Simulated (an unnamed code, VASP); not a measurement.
# Two plane-wave programs on Mg5Se

```
Mg Se
1.0
     2.69035   -2.73881    0.00000
     2.69035    2.73881    0.00000
     0.00000    0.00000    9.15631
Mg Se
5 1
Direct
  0.27460 0.27460 0.17081
  0.72540 0.72540 0.17081
  0.27460 0.27460 0.82919
  0.72540 0.72540 0.82919
  0.50000 0.50000 0.50000
  0.00000 0.00000 0.00000
```

Alike in both runs: task relaxation of cell and atoms; functional PBE; k mesh 4 × 4 × 2; occupations gaussian, width 0.1 eV; no spin polarisation.

```csv
,VASP,unnamed code
version,VASP 6.6.1,unnamed code
potentials or method,"VASP PAW PBE potentials, release 64 (Mg, Se), cutoff 600 eV","scalar-relativistic, plane waves, PAW"
valence electrons in the cell,16,66
```

|  | VASP | unnamed code | unnamed code less VASP |
| --- | --- | --- | --- |
| gap on the k mesh at the Fermi level, each at its own relaxed structure (eV) | none | none | - |
| relaxed volume (Å³/atom) | 28.28 | 28.54 | +0.261 |
| relaxed length of the cell vector where the two differ most in proportion (Å) | 5.066 | 5.046 | -0.0201 |

A gap of «none» marks a metal or a gap that the smearing closes. VASP's potentials hold 16 valence electrons a cell and the unnamed code's 66, so a difference there can come from the potentials and not from the codes.

The k mesh is coarse, so the values compare programs but aren't converged. Noted on VASP's run: the volume moved by over 15 %.

How long it took:

|  | VASP | unnamed code |
| --- | --- | --- |
| wall time | not given | 176 s |
| run on | 1 core | 1 thread |
| processor | Intel Xeon 6975P-C (Granite Rapids) | AMD EPYC (Zen 3) |
| launch command | `mpirun -np 1 vasp_std > vasp.out` | `dft run input.yaml --threads 1 --pin off --max-ram 2560MiB --backend cpu --events-out ev --progress --plain --runs-dir out` |

Each run was timed once on a host shared with other jobs, which can slow it. The unnamed code's time covers its whole relaxation, of 22 steps. The unnamed code was a development build. These times show the scale of the cost.
